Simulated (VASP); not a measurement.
A run of VASP 6.6.1:

Contents of INCAR:

```
PREC = Accurate
ENCUT = 520
EDIFF = 1E-6
ISMEAR = 0
SIGMA = 0.02
LREAL = False
LASPH = True
NELM = 120
ALGO = Normal
ISIF = 2
LWAVE = False
LCHARG = False
LDIPOL = True
IDIPOL = 3
DIPOL = 0.5 0.5 0.500
GGA = PE
NBANDS = 11
GGA_COMPAT = False
NELMDL = -8
```

File KPOINTS:

```
Automatic mesh
0
Gamma
  9 9 1
```

The input POSCAR:

```
AlN
1.0
    3.0820000000      0.0000000000      0.0000000000
   -1.5410000000      2.6690902944      0.0000000000
    0.0000000000      0.0000000000     28.0000000000
Al N
1 1
Direct
    0.3333333333      0.6666666667      0.5051071429
    0.6666666667      0.3333333333      0.4948928571
```

Potentials or basis: VASP PAW PBE potentials, release 64 (Al, N).

Run with:

```console
$ cat potpaw_PBE.64/Al/POTCAR potpaw_PBE.64/N/POTCAR > POTCAR
$ mpirun -np 1 vasp_std > vasp.out
```

Hardware: 1 thread of Intel(R) Xeon(R) Platinum 8375C CPU @ 2.90GHz (Ice Lake), with other jobs on the host.

Problem. Estimate the wall time of this run.

Solution. It took 62 s on 1 thread of Intel(R) Xeon(R) Platinum 8375C CPU @ 2.90GHz (Ice Lake), on a shared host, peak memory 0.33 GiB. Counts: scf iterations 26, k points 12.
